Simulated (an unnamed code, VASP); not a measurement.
# Gd in VASP and in the unnamed code

```
Gd
1.0
     3.63951    0.00000    0.00000
    -1.81975    3.15190    0.00000
     0.00000    0.00000    5.91104
Gd
2
Cartesian
  0.0000 2.1013 1.4778
  1.8198 1.0506 4.4333
```

Alike in both runs: task single point; functional r2SCAN; k mesh 10 × 10 × 6; occupations methfessel-paxton of order 1, width 0.2 eV; collinear spin.

|  | VASP | unnamed code |
| --- | --- | --- |
| version | VASP 6.6.1 | unnamed code |
| potentials or method | VASP PAW PBE potentials, release 64 (Gd) | plane waves (500 eV) with PAW, scalar-relativistic |
| plane-wave cutoff (eV) | 520 | 500 |
| valence electrons in the cell | 36 | 36 |

VASP gave:

| Quantity | Value |
| --- | --- |
| pressure (GPa) | -0.1 |
| net moment per atom (μB) | 7.93 |
| size of the moment on the site where the two differ most (μB) | 7.08 |

Task: Which values does the unnamed code return?

Result: Pressure (GPa): 0.0; net moment per atom (μB): 7.94; size of the moment on the site where the two differ most (μB): 7.59.

VASP's potentials were made for PBE, not for r2SCAN. Site moments also hang on the region over which each program counts them. The unnamed code's warnings: stability check not made.

Spin-orbit coupling is off throughout.

Cost of the runs:

- unnamed code: 28 s of wall time on 2 threads of an Arm Neoverse V2, started by `dft run input.yaml --threads 2 --pin off --max-ram 5120MiB --backend cpu --events-out ev --progress --plain --runs-dir out`.

Each run was timed once on a host shared with other jobs, which can slow it. A run may also have computed things that aren't shown. The unnamed code was a development build.
